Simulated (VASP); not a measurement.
LaOsN3, 5 atoms in the cell. It takes space group Pm-3m (No. 221, cubic). Conventional cell: a = 3.951 Å, b = 3.951 Å, c = 3.951 Å, α = 90.00°, β = 90.00°, γ = 90.00°. La (site symmetry m-3m) has 12 N at 2.79 Å and 8 Os at 3.42 Å within 3.7 Å. N (site symmetry 4/mmm) has 2 Os at 1.98 Å within 2.6 Å. Within 2.6 Å of Os (site symmetry m-3m) lie 6 N at 1.98 Å. 

```yaml
Program: VASP 6.6.1
Task: single point
Functional: LDA
Potentials_or_basis: VASP PAW LDA potentials, release 64 (La, N, Os)
Cutoff: 600 eV
k_mesh: 5 × 5 × 5
Occupations: gaussian, width 0.05 eV
Spin: collinear spin, zero start
Starting_moments: "[0.0, 0.0, 0.0, 0.0, 0.0] μB"
Hubbard_terms: Os d U = 3.0 eV
Dipole_correction: no
Further_INCAR_settings: ALGO = Normal; EDIFF = 1e-06; NBANDS = 29
```

Potentials or basis: VASP PAW LDA potentials, release 64 (La, N, Os).

Launch:

```bash
$ cat potpaw_LDA.64/La/POTCAR potpaw_LDA.64/N/POTCAR potpaw_LDA.64/Os/POTCAR > POTCAR
$ mpirun -np 1 vasp_std > vasp.out
```

Hardware: 1 thread of Intel Xeon 8481C (shared host).

Task: How long does it take, and how much memory?

Result: Wall time 71 s on 1 thread of Intel Xeon 8481C, with other jobs on the host, peak memory 0.2 GiB. Counts: scf iterations 20, k points 10.
